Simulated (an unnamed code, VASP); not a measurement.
# Two plane-wave programs on Ag

The input INCAR:

```
PREC     = Accurate       # precision mode
ENCUT    = 520            # plane-wave cutoff, eV
EDIFF    = 1E-7           # SCF threshold, eV
ISMEAR   = 0              # smearing method
SIGMA    = 0.1            # smearing width, eV
LREAL    = False          # projectors in reciprocal space
LASPH    = True           # aspherical terms in the spheres
NELM     = 80             # most SCF steps
ALGO     = Normal         # electronic algorithm
ISIF     = 2              # what is computed and relaxed
LWAVE    = False          # write WAVECAR
LCHARG   = False          # write CHGCAR
LDIPOL   = True         
IDIPOL   = 3            
DIPOL    = 0.5 0.5 0.500
GGA      = PS             # functional
NBANDS   = 48             # bands
```

File KPOINTS:

```
Automatic mesh
0
Gamma
  12 12 1
```

File POSCAR:

```
Ag
1.0
    2.8687411796      0.0000000000      0.0000000000
   -1.4343705898      2.4844027385      0.0000000000
    0.0000000000      0.0000000000     17.0393450970
Ag
7
Direct
    0.0000000000      0.0000000000      0.0880315524
    0.6666666667      0.3333333333      0.2252423232
    0.3333333333      0.6666666667      0.3624530941
    0.6666666667      0.3333333333      0.5000000000
    0.3333333333      0.6666666667      0.6372107709
    0.0000000000      0.0000000000      0.7744215418
    0.3333333333      0.6666666667      0.9119684476
```

Input for the unnamed code:

```yaml
crystal:
  lattice:
    - [2.8687411796, 0.0, 0.0]
    - [-1.4343705898, 2.4844027385, 0.0]
    - [0.0, 0.0, 17.039345097]
  atoms:
    - { symbol: Ag, position: [0.0, 0.0, 0.0880315524] }
    - { symbol: Ag, position: [0.6666666667, 0.3333333333, 0.2252423232] }
    - { symbol: Ag, position: [0.3333333333, 0.6666666667, 0.3624530941] }
    - { symbol: Ag, position: [0.6666666667, 0.3333333333, 0.5] }
    - { symbol: Ag, position: [0.3333333333, 0.6666666667, 0.6372107709] }
    - { symbol: Ag, position: [0.0, 0.0, 0.7744215418] }
    - { symbol: Ag, position: [0.3333333333, 0.6666666667, 0.9119684476] }
basis:
  ecutwfc: 420
kpoints:
  mp_grid: { grid: [12, 12, 1] }
hamiltonian:
  xc: pbesol
scf:
  occupations: { method: gaussian, width: 0.1 }
  max_iter: 52
output:
  forces: true
  stress: true
  eigenvalues: true
efield:
  axis: 3
  dipole_correction: true
  ramp_width: 0.04
```

Alike in both runs: task single point; functional PBEsol; k mesh 12 × 12 × 1; occupations gaussian, width 0.1 eV; no spin polarisation.

|  | VASP | unnamed code |
| --- | --- | --- |
| version | VASP 6.6.1 | unnamed code |
| potentials or method | VASP PAW PBE potentials, release 64 (Ag) | scalar-relativistic, plane waves, PAW |
| plane-wave cutoff (eV) | 520 | 420 |
| valence electrons in the cell | 77 | 133 |

```csv
,VASP,unnamed code,unnamed code less VASP
gap on the k mesh at the Fermi level (eV),none,none,-
rms of the force components (eV/Å),0.142,0.145,+0.0030
```

VASP's potentials were made for PBE, not for PBEsol. Atom by atom the forces differ by 0.003 eV/Å (rms over components). A gap of «none» marks a metal or a gap that the smearing closes. With one functional, cell and mesh, what is left measures potentials, basis and numerics. VASP's potentials hold 77 valence electrons a cell and the unnamed code's 133, so a difference there can come from the potentials and not from the codes. The unnamed code's warnings: vacuum below fermi, vacuum density over bound.

Cost of the runs:

- unnamed code: 12 s of wall time on 1 thread of an AMD EPYC 7R43 (Zen 3), started by `dft run input.yaml --threads 1 --pin off --max-ram 2560MiB --backend cpu --events-out ev --progress --plain --runs-dir out`.

Each run was timed once on a host shared with other jobs, which can slow it. A run may also have computed things that aren't shown. The unnamed code was a development build. These times show the scale of the cost.
